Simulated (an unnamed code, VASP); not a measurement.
## Two plane-wave programs on NaGa3

The input INCAR:

```
ALGO = Normal
EDIFF = 1E-6
ENCUT = 520
ISIF = 2
ISMEAR = 1
LASPH = T
LCHARG = T
LELF = T
LREAL = F
LVHAR = T
LWAVE = F
NBANDS = 31
NELM = 60
PREC = Accurate
SIGMA = 0.1
```

KPOINTS

```
k-points
0
Gamma
  4 4 4
```

POSCAR

```
NaGa3
1.0
    4.2456200000      0.0009000000      0.0234600000
    0.0009000000      4.2683400000     -0.0636300000
    0.0234600000     -0.0636300000      4.2995000000
Na Ga
1 3
Direct
    0.0016551450      0.0021461264      0.9987394259
    0.9969000000      0.5002300000      0.5100200000
    0.5013800000      0.0047400000      0.5068800000
    0.4916200000      0.4950400000      0.9987700000
```

Input for the unnamed code:

```yaml
crystal:
  lattice:
    - [4.24562, 0.0009, 0.02346]
    - [0.0009, 4.26834, -0.06363]
    - [0.02346, -0.06363, 4.2995]
  atoms:
    - { symbol: Na, position: [0.0016551450095195614, 0.002146126442020362, 0.9987394258689574] }
    - { symbol: Ga, position: [0.9969, 0.50023, 0.51002] }
    - { symbol: Ga, position: [0.50138, 0.00474, 0.50688] }
    - { symbol: Ga, position: [0.49162, 0.49504, 0.99877] }
basis:
  ecutwfc: 540.0
  xc_grid: 2
kpoints:
  mp_grid:
    grid: [4, 4, 4]
hamiltonian:
  xc: lda
scf:
  convergence:
    dr2_threshold: 1.0e-09
  occupations:
    method: cold
output:
  forces: true
  stress: true
```

Alike in both runs: task single point; functional LDA; k mesh 4 × 4 × 4; no spin polarisation.

|  | VASP | unnamed code |
| --- | --- | --- |
| version | VASP 6.6.1 | unnamed code |
| potentials or method | VASP PAW LDA potentials, release 64 (Na_pv, Ga_d), cutoff 520 eV | plane waves, PAW |
| occupations | methfessel-paxton of order 1, width 0.1 eV | cold |
| valence electrons in the cell | 46 | 48 |

VASP gave:

| Property | Result |
| --- | --- |
| pressure (GPa) | -2.5 |
| traceless stress, the component that is largest in VASP (GPa) | 0.95 |
| rms of the force components (eV/Å) | 0.086 |

**Question.** What did the unnamed code give for the same quantities?

**Answer.** Pressure (GPa): -2.6; traceless stress, the component that is largest in VASP (GPa): 0.93; rms of the force components (eV/Å): 0.085.

LDA's correlation is that of Perdew and Zunger in VASP and of Perdew and Wang (1992) in the unnamed code. Atom by atom the forces differ by 0.001 eV/Å (rms over components). VASP's potentials hold 46 valence electrons a cell and the unnamed code's 48, so a difference there can come from the potentials and not from the codes. The unnamed code's warnings: stress scf threshold loose.

The k mesh is coarse, so the values compare programs but aren't converged.
